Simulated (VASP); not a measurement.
Here is a VASP 6.6.1 calculation.

File INCAR:

```
SYSTEM = SrB3
PREC = Accurate
ENCUT = 500
EDIFF = 1E-7
ISMEAR = 0
SIGMA = 0.1
LREAL = .FALSE.
LASPH = .TRUE.
NELM = 120
ALGO = Normal
ISIF = 3
LWAVE = .FALSE.
LCHARG = .FALSE.
GGA = PE
IBRION = 2
NSW = 90
EDIFFG = -0.04
GGA_COMPAT = .FALSE.
NELMIN = 4
```

Contents of KPOINTS:

```
Automatic mesh
0
G
  6 6 6
  0 0 0
```

Contents of POSCAR:

```
SrB3
1.0
    3.5123971600      0.0000000000      0.0000000000
    0.0000000000      3.5123971600      0.0000000000
    0.0000000000      0.0000000000      3.5123971600
Sr B
1 3
Direct
    0.0000000000      0.0000000000      0.0000000000
    0.0000000000      0.5000000000      0.5000000000
    0.5000000000      0.0000000000      0.5000000000
    0.5000000000      0.5000000000      0.0000000000
```

Potentials or basis: VASP PAW PBE potentials, release 64 (Sr_sv, B).

Run with:

```console
$ cat potpaw_PBE.64/Sr_sv/POTCAR potpaw_PBE.64/B/POTCAR > POTCAR
$ mpirun -np 1 vasp_std > vasp.out
```

Q: Predict the band gap on the k mesh.

A: Zero (an odd number of electrons rules out a gap without spin polarisation).

Q: Estimate the relaxed volume.

A: 14.21 Å³/atom.

Q: Predict the relaxed cell.

A: a = 3.845 Å, b = 3.845 Å, c = 3.845 Å, α = 90.00°, β = 90.00°, γ = 90.00°.

Step by step:
```
step  energy change (eV)  largest force (eV/Å)  pressure (GPa)  volume (Å³)
   1              0.0000                0.0000           32.11        43.33
   2             -1.0951                0.0000           -1.66        58.42
   3             -1.1035                0.0000            0.02        56.83
```

Caveat: the volume moved by over 15 % at a fixed basis, so the end points are rough.

Timing: the PBE cell relaxation behind this (4 atoms in its input) took 21 s on one MPI rank of AMD EPYC 9R14 (Zen 4). The host was shared with other jobs.
